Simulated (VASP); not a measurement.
Set up this calculation in VASP 6.6.1, as the native input.

```
Task                   : single point
Functional             : PBE
Potentials or basis    : VASP PAW PBE potentials, release 64 (Mg, Se)
Cutoff                 : 600 eV
k mesh                 : 4 × 4 × 4
Occupations            : gaussian, width 0.1 eV
Spin                   : no spin polarisation
Dipole correction      : no
Further INCAR settings : ALGO = Normal; EDIFF = 1e-06; NBANDS = 16
```

The structure of MgSe lies in POSCAR:

```
MgSe
1.0
    4.4972631700      0.0000000000      0.0000000000
    0.0000000000      4.4972631700      0.0000000000
    0.0000000000      0.0000000000      6.3600905700
Mg Se
2 2
Direct
    0.0000000000      0.0000000000      0.0000000000
    0.5000000000      0.5000000000      0.0000000000
    0.5000000000      0.0000000000      0.7500000000
    0.0000000000      0.5000000000      0.2500000000
```

This cell differs from its parent crystal: atoms taken out.

One way to write it, as run:

INCAR

```
SYSTEM = MgSe
PREC = Accurate ; ENCUT = 600
EDIFF = 1E-6 ; ISMEAR = 0
SIGMA = 0.1 ; LREAL = .FALSE.
LASPH = .TRUE. ; NELM = 120
ALGO = Normal ; ISIF = 2
LWAVE = .FALSE. ; LCHARG = .FALSE.
GGA = PE ; NBANDS = 16
GGA_COMPAT = .FALSE.
```

KPOINTS

```
regular mesh
0
G
  4 4 4
  0 0 0
```

Potentials or basis: VASP PAW PBE potentials, release 64 (Mg, Se).

Run with:

```console
$ cat potpaw_PBE.64/Mg/POTCAR potpaw_PBE.64/Se/POTCAR > POTCAR
$ mpirun -np 1 vasp_std > vasp.out
```

It gave:

```json
{
  "Pressure": "-3.8 GPa",
  "Largest force": "1.376 eV/Å",
  "Band gap on the k mesh": "2.40 eV"
}
```

Caveat: the cell differs from its parent crystal (atoms taken out); the cell stands under tension; forces of over 1 eV/Å act on the atoms, so gaps and moduli don't describe the material at rest.

Run time: 52 s on 1 thread of Intel Xeon 8259CL, on a shared host, peak memory 0.27 GiB.
